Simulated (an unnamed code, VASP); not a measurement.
## Two plane-wave programs on Eu

Contents of INCAR:

```
PREC = Accurate ; ENCUT = 520
EDIFF = 1E-7 ; ISMEAR = -1
SIGMA = 0.08 ; LREAL = False
LASPH = True ; NELM = 150
ALGO = Normal ; ISIF = 2
LWAVE = False ; LCHARG = False
ISPIN = 2 ; MAGMOM = 7 7
LORBIT = 11 ; LMAXMIX = 6
GGA = CA ; NBANDS = 28
```

KPOINTS

```
regular mesh
0
Gamma
  10 10 5
```

The input POSCAR:

```
Eu
1.0
    1.7387634694     -3.0296394857      0.0000000000
    1.7387634694      3.0296394857      0.0000000000
    0.0000000000      0.0000000000      5.5206078673
Eu
2
Direct
    0.8368671400      0.1631328600      0.7500000000
    0.1631328600      0.8368671400      0.2500000000
```

Input for the unnamed code:

```yaml
crystal:
  lattice:
    - [1.7387634694, -3.0296394857, 0.0]
    - [1.7387634694, 3.0296394857, 0.0]
    - [0.0, 0.0, 5.5206078673]
  atoms:
    - { symbol: Eu, position: [0.83686714, 0.16313286, 0.75], spin: 7.0 }
    - { symbol: Eu, position: [0.16313286, 0.83686714, 0.25], spin: 7.0 }
magnetization:
  spin_polarized: true
kpoints:
  mp_grid: { grid: [10, 10, 5] }
scf:
  occupations: { method: fermi_dirac, width: 0.08 }
hamiltonian:
  xc: lda
  pseudopotentials: { kind: paw }
output:
  forces: true
  stress: true
  eigenvalues: true
  populations: true
```

Change from the starting cell: volume scaled by 0.66, PAW files.

Alike in both runs: task single point; functional LDA; k mesh 10 × 10 × 5; occupations fermi-dirac, width 0.08 eV; collinear spin.

```csv
,VASP,unnamed code
version,VASP 6.6.1,unnamed code
potentials or method,"VASP PAW PBE potentials, release 64 (Eu)","PAW with the unnamed code's default frozen-core files, scalar-relativistic"
plane-wave cutoff (eV),520,420
valence electrons in the cell,34,34
```

VASP gave:

```
pressure (GPa)                                                : 3.7
traceless stress, the component that is largest in VASP (GPa) : 0.42
rms of the force components (eV/Å)                            : 0.013
net moment per atom (μB)                                      : 7.19
size of the moment on the site where the two differ most (μB) : 6.66
```

Q: Estimate the unnamed code's values.

A: Pressure (GPa): 3.9; traceless stress, the component that is largest in VASP (GPa): 0.48; rms of the force components (eV/Å): 0.012; net moment per atom (μB): 7.23; size of the moment on the site where the two differ most (μB): 6.93.

VASP's potentials were made for PBE, not for LDA. LDA's correlation is that of Perdew and Zunger in VASP and of Perdew and Wang (1992) in the unnamed code. Site moments also hang on the region over which each program counts them. Atom by atom the forces differ by 0.000 eV/Å (rms over components).

Neither program's run includes spin-orbit coupling.

How long it took:

|  | unnamed code | VASP |
| --- | --- | --- |
| wall time | 30 s | not given |
| run on | 1 thread | 1 core |
| processor | Arm Neoverse V1 | AMD EPYC 9R14 (Zen 4) |
| launch command | `dft run input.yaml --threads 1 --pin off --max-ram 3072MiB --backend cpu --events-out ev --progress --plain --runs-dir out` | `mpirun -np 1 vasp_std > vasp.out` |

Each time is that of a single run on a host shared with other jobs, which can slow it. A time includes anything else that the run computed. The unnamed code was a development build.
